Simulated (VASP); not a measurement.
Here is a VASP 6.6.1 calculation.

Contents of INCAR:

```
PREC     = Accurate       # precision mode
ENCUT    = 500            # plane-wave cutoff, eV
EDIFF    = 1E-6           # SCF threshold, eV
ISMEAR   = -1             # smearing method
SIGMA    = 0.0902         # smearing width, eV
LREAL    = False          # projectors in reciprocal space
LASPH    = True           # aspherical terms in the spheres
NELM     = 120            # most SCF steps
ALGO     = Normal         # electronic algorithm
ISIF     = 2              # what is computed and relaxed
LWAVE    = False          # write WAVECAR
LCHARG   = False          # write CHGCAR
GGA      = PS             # functional
NBANDS   = 18             # bands
GGA_COMPAT= False
```

Contents of KPOINTS:

```
regular mesh
0
Gamma
  4 4 4
```

File POSCAR:

```
Cs2As
1.0
    0.0000000000      4.2116234341      4.2116234341
    4.2116234341      0.0000000000      4.2116234341
    4.2116234341      4.2116234341      0.0000000000
Cs As
2 1
Direct
    0.2500000000      0.2500000000      0.2500000000
    0.7500000000      0.7500000000      0.7500000000
    0.0000000000      0.0000000000      0.0000000000
```

Potentials or basis: VASP PAW PBE potentials, release 64 (Cs_sv, As).

Command:

```sh
$ cat potpaw_PBE.64/Cs_sv/POTCAR potpaw_PBE.64/As/POTCAR > POTCAR
$ mpirun -np 1 vasp_std > vasp.out
```

(1) Estimate the band gap on the k mesh.

(2) Estimate the pressure.

Answers

(1) zero (an odd number of electrons rules out a gap without spin polarisation).

(2) 0.1 GPa.

Caveat: the PAW data sets were made with another functional, which shifts forces and pressure a little; spin-orbit coupling is left out, which moves the levels of the heavy elements.

Cost: the PBEsol single point behind this (3 atoms in its input) took 38 s of wall time on one MPI rank of Intel Xeon 8481C. The host was shared with other jobs.
